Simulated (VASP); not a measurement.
Here is a VASP 6.6.1 calculation.

File INCAR:

```
SYSTEM = PaSb
PREC = Accurate
ENCUT = 520
EDIFF = 1E-7
ISMEAR = 0
SIGMA = 0.05
LREAL = .False.
LASPH = .True.
NELM = 150
ALGO = Normal
ISIF = 2
LWAVE = .False.
LCHARG = .True.
ISPIN = 2
MAGMOM = 1.54 0
LORBIT = 11
LMAXMIX = 6
GGA = PE
LELF = .True.
LVHAR = .True.
NBANDS = 20
```

File KPOINTS:

```
Automatic mesh
0
Gamma
  6 6 6
  0 0 0
```

Contents of POSCAR:

```
PaSb
1.0
    0.0000000000      3.5204214350      3.5204214350
    3.5204214350      0.0000000000      3.5204214350
    3.5204214350      3.5204214350      0.0000000000
Pa Sb
1 1
Direct
    0.0000000000      0.0000000000      0.0000000000
    0.2500000000      0.2500000000      0.2500000000
```

Potentials or basis: VASP PAW PBE potentials, release 64 (Pa, Sb).

Run with:

```sh
$ cat potpaw_PBE.64/Pa/POTCAR potpaw_PBE.64/Sb/POTCAR > POTCAR
$ mpirun -np 1 vasp_std > vasp.out
```

**Question.** What does it give for the site moments?

**Answer.** Pa +1.54; Sb -0.04 μB.

**Question.** Estimate the pressure.

**Answer.** -0.4 GPa.

**Question.** Estimate the net moment.

**Answer.** 2.00 μB per cell.

**Question.** What does it give for the band gap on the k mesh?

**Answer.** Zero (filled and empty bands overlap).

Caveat: spin-orbit coupling is left out, which moves the levels of the heavy elements.

The PBE single point behind this (2 atoms in its input) needed 43 s of wall time on one MPI rank of Intel Xeon 6975P-C (Granite Rapids). The host was shared, so the time is rough.
